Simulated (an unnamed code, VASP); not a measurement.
# Two plane-wave programs on C

```
C
1.0
     0.00000    1.73595    1.95850
     1.73595    0.00000    1.95850
     1.73595    1.73595    0.00000
C
2
Direct
  0.50000 0.50000 0.50000
  0.75000 0.75000 0.75000
```

Alike in both runs: task single point; functional LDA; k mesh 12 × 12 × 12; occupations gaussian, width 0.05 eV; no spin polarisation.

|  | VASP | unnamed code |
| --- | --- | --- |
| version | VASP 6.6.1 | unnamed code |
| potentials or method | VASP PAW LDA potentials, release 64 (C), cutoff 520 eV | scalar-relativistic, plane waves, PAW |
| valence electrons in the cell | 8 | 8 |

|  | VASP | unnamed code | unnamed code less VASP |
| --- | --- | --- | --- |
| gap on the k mesh at the Fermi level (eV) | 2.57 | 2.58 | +0.007 |
| least direct gap on the mesh (eV) | 4.41 | 4.41 | -0.001 |
| pressure (GPa) | -26.7 | -28.0 | -1.31 |
| traceless stress, the component that is largest in VASP (GPa) | -79.42 | -79.50 | -0.076 |

LDA's correlation is that of Perdew and Zunger in VASP and of Perdew and Wang (1992) in the unnamed code.

How long it took:

|  | VASP | unnamed code |
| --- | --- | --- |
| wall time | not given | 1.2 s |
| run on | 1 core | 1 thread |
| processor | Intel Xeon 8259CL | Arm Neoverse V2 |
| launch command | `mpirun -np 1 vasp_std > vasp.out` | `dft run input.yaml --threads 1 --pin off --max-ram 2048MiB --backend cpu --events-out ev --progress --plain --runs-dir out` |

Each run was timed once on a host shared with other jobs, which can slow it. A run may also have computed things that aren't shown. The unnamed code was a development build.
